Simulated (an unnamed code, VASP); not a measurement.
**Sc3Al5N8 in VASP and in the unnamed code**

```
CELL_PARAMETERS angstrom
6.67738 -0.04967 0.01186
-3.38171 5.75795 -0.01186
0.00917 -0.00529 5.03961
ATOMIC_POSITIONS crystal
Al 0.33546 0.16454 0.49629
Al 0.16582 0.83602 0.99651
Al 0.66398 0.33418 0.99651
Al 0.66944 0.83056 0.99938
Al 0.83170 0.66830 0.49344
Sc 0.17327 0.32673 0.98761
Sc 0.33467 0.67481 0.48624
Sc 0.82519 0.16533 0.48624
N 0.17631 0.32369 0.41146
N 0.34708 0.15292 0.87395
N 0.15361 0.84468 0.37541
N 0.34110 0.68427 0.91172
N 0.65532 0.34639 0.37541
N 0.81573 0.15890 0.91172
N 0.67777 0.82223 0.37578
N 0.83355 0.66645 0.87834
```

Alike in both runs: functional PBE; k mesh 4 × 4 × 5; no spin polarisation.

The unnamed code relaxed the structure, and its values are those at the end. VASP's run is a single point on that final structure, the one shown.

```csv
,VASP,unnamed code
version,VASP 6.6.1,unnamed code
potentials or method,"VASP PAW PBE potentials, release 64 (Al, Sc_sv, N)","scalar-relativistic, plane waves, PAW"
plane-wave cutoff (eV),520,420
occupations,"gaussian, width 0.01 eV",fixed
valence electrons in the cell,88,88
```

VASP gave:

| Item | Value |
| --- | --- |
| gap on the k mesh at the Fermi level (eV) | 3.24 |
| least direct gap on the mesh (eV) | 3.32 |
| pressure (GPa) | -1.6 |
| rms of the force components (eV/Å) | 0.025 |

Task: Estimate the unnamed code's values.

Result: gap on the k mesh at the Fermi level (eV): 3.25; least direct gap on the mesh (eV): 3.33; pressure (GPa): -1.8; rms of the force components (eV/Å): 0.001.

The unnamed code's warnings: stress scf threshold loose.

How long it took:

|  | VASP | unnamed code |
| --- | --- | --- |
| wall time | not given | 68 s |
| run on | 1 core | 4 threads |
| processor | Intel Xeon Platinum 8259CL (Skylake/Cascade Lake) | Intel Xeon Platinum 8259CL (Skylake/Cascade Lake) |
| launch command | `mpirun -np 1 vasp_std > vasp.out` | `dft run input.yaml --threads 4 --pin off --max-ram 12288MiB --backend cpu --events-out ev --progress --plain --runs-dir out` |

Each run was timed once on a host shared with other jobs, which can slow it. The unnamed code's time covers its whole relaxation, of 5 steps. The unnamed code was a development build.
